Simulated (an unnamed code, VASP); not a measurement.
## Mn3Sb in VASP and in the unnamed code

Contents of INCAR:

```
ALGO = Fast ; EDIFF = 1E-6
ENCUT = 520 ; GGA = PS
ISIF = 2 ; ISMEAR = 0
ISPIN = 2 ; LASPH = T
LCHARG = F ; LMAXMIX = 4
LORBIT = 11 ; LREAL = F
LWAVE = F ; MAGMOM = 2.16 2.16 2.16 0
NBANDS = 34 ; NELM = 150
PREC = Accurate ; SIGMA = 0.1
```

KPOINTS

```
k-points
0
Gamma
  12 12 12
```

File POSCAR:

```
Mn3Sb
1.0
    3.8301777088      0.0000000000      0.0000000000
    0.0000000000      3.8301777088      0.0000000000
    0.0000000000      0.0000000000      3.8301777088
Mn Sb
3 1
Direct
    0.0000000000      0.5000000000      0.5000000000
    0.5000000000      0.0000000000      0.5000000000
    0.5000000000      0.5000000000      0.0000000000
    0.0000000000      0.0000000000      0.0000000000
```

Input for the unnamed code:

```yaml
crystal:
  lattice:
    - [3.8301777088, 0.0, 0.0]
    - [0.0, 3.8301777088, 0.0]
    - [0.0, 0.0, 3.8301777088]
  atoms:
    - { symbol: Mn, position: [0.0, 0.5, 0.5], spin: 2.16 }
    - { symbol: Mn, position: [0.5, 0.0, 0.5], spin: 2.16 }
    - { symbol: Mn, position: [0.5, 0.5, 0.0], spin: 2.16 }
    - { symbol: Sb, position: [0.0, 0.0, 0.0] }
basis:
  ecutwfc: 420
kpoints:
  mp_grid: { grid: [12, 12, 12] }
hamiltonian:
  xc: pbesol
scf:
  occupations: { method: gaussian, width: 0.1 }
output:
  forces: true
  stress: true
  eigenvalues: true
  populations: true
magnetization:
  spin_polarized: true
```

Alike in both runs: task single point; functional PBEsol; k mesh 12 × 12 × 12; occupations gaussian, width 0.1 eV; collinear spin.

|  | VASP | unnamed code |
| --- | --- | --- |
| version | VASP 6.6.1 | unnamed code |
| potentials or method | VASP PAW PBE potentials, release 64 (Mn_pv, Sb) | scalar-relativistic, plane waves, PAW |
| plane-wave cutoff (eV) | 520 | 420 |
| valence electrons in the cell | 44 | 60 |

|  | VASP | unnamed code | unnamed code less VASP |
| --- | --- | --- | --- |
| gap on the k mesh at the Fermi level (eV) | none | none | - |
| pressure (GPa) | -9.6 | -9.9 | -0.34 |
| net moment per atom (μB) | 1.53 | 1.53 | -0.003 |
| size of the moment on the site where the two differ most (μB) | 0.10 | 0.08 | -0.021 |

VASP's potentials were made for PBE, not for PBEsol. Site moments also hang on the region over which each program counts them. A gap of «none» marks a metal or a gap that the smearing closes. With one functional, cell and mesh, what is left measures potentials, basis and numerics. VASP's potentials hold 44 valence electrons a cell and the unnamed code's 60, so a difference there can come from the potentials and not from the codes.

Neither program's run includes spin-orbit coupling.

How long it took:

|  | VASP | unnamed code |
| --- | --- | --- |
| wall time | not given | 34 s |
| run on | 1 core | 1 thread |
| processor | Intel Xeon Platinum 8259CL (Skylake/Cascade Lake) | Arm Neoverse V2 |
| launch command | `mpirun -np 1 vasp_std > vasp.out` | `dft run input.yaml --threads 1 --pin off --max-ram 2560MiB --backend cpu --events-out ev --progress --plain --runs-dir out` |

Each time is that of a single run on a host shared with other jobs, which can slow it. A time includes anything else that the run computed. The unnamed code was a development build. These times show the scale of the cost.
